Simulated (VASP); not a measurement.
Here is a VASP 6.6.1 calculation.

The input INCAR:

```
SYSTEM = AlAs
ALGO = Normal
DIPOL = 0.5 0.5 0.391
EDIFF = 1E-6
ENCUT = 400
GGA = PE
GGA_COMPAT = .FALSE.
IDIPOL = 3
ISIF = 2
ISMEAR = 0
IVDW = 12
LASPH = .TRUE.
LCHARG = .FALSE.
LDIPOL = .TRUE.
LREAL = .FALSE.
LWAVE = .FALSE.
NBANDS = 16
NELM = 120
NELMDL = -8
PREC = Accurate
SIGMA = 0.05
```

File KPOINTS:

```
k-points
0
G
  9 9 1
  0 0 0
```

The input POSCAR:

```
AlAs
1.0
    4.0381638309      0.0000000000      0.0000000000
   -2.0190819154      3.4971524622      0.0000000000
    0.0000000000      0.0000000000     18.4172773539
Al As
2 2
Direct
    0.3333333333      0.6666666667      0.2692384212
    0.1111111111      0.8888888889      0.5368479371
    0.6666666667      0.3333333333      0.2443357894
    0.4444444444      0.5555555556      0.5119453053
```

Potentials or basis: VASP PAW PBE potentials, release 64 (Al, As).

Run with:

```bash
$ cat potpaw_PBE.64/Al/POTCAR potpaw_PBE.64/As/POTCAR > POTCAR
$ mpirun -np 1 vasp_std > vasp.out
```

Predict the largest force.

0.089 eV/Å.

What does it give for the band gap on the k mesh?

0.91 eV (least direct gap 1.24 eV).

Forces in eV/Å, atoms in the order of the input:
```
Al   0.005 -0.003  0.089
Al   0.007 -0.004 -0.033
As   0.011 -0.007  0.025
As  -0.023  0.013 -0.082
```

Caveat: the cell differs from its parent crystal (layers slid over each other).

Time and hardware: the PBE+D3(BJ) single point behind this (4 atoms in its input) needed 2.8 min (wall time) on one MPI rank of Intel Xeon 8481C. The host was shared, so the time is rough.
